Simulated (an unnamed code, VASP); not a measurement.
MgSi: VASP beside the unnamed code

```xyz
2
Lattice="2.9121 -0.0222 -0.0116 -0.0222 2.9116 -0.0009 -0.0164 -0.0013 4.0669" Properties=species:S:1:pos:R:3 pbc="T T T"
Mg    0.1483    2.8473    4.0313
Si    1.5054    1.4337    1.9434
```

Alike in both runs: task single point; functional PBEsol; k mesh 7 × 7 × 5; no spin polarisation.

|  | VASP | unnamed code |
| --- | --- | --- |
| version | VASP 6.6.1 | unnamed code |
| potentials or method | VASP PAW PBE potentials, release 64 (Mg, Si), cutoff 520 eV | plane waves, PAW |
| occupations | methfessel-paxton of order 1, width 0.1 eV | cold, width 0.1 eV |
| valence electrons in the cell | 6 | 14 |

|  | VASP | unnamed code | unnamed code less VASP |
| --- | --- | --- | --- |
| pressure (GPa) | -1.3 | -1.3 | +0.03 |
| traceless stress, the component that is largest in VASP (GPa) | 3.10 | 3.01 | -0.085 |
| rms of the force components (eV/Å) | 0.189 | 0.188 | -0.0010 |

VASP's potentials were made for PBE, not for PBEsol. Atom by atom the forces differ by 0.001 eV/Å (rms over components). VASP's potentials hold 6 valence electrons a cell and the unnamed code's 14, so a difference there can come from the potentials and not from the codes. The unnamed code's warnings: stress scf threshold loose.
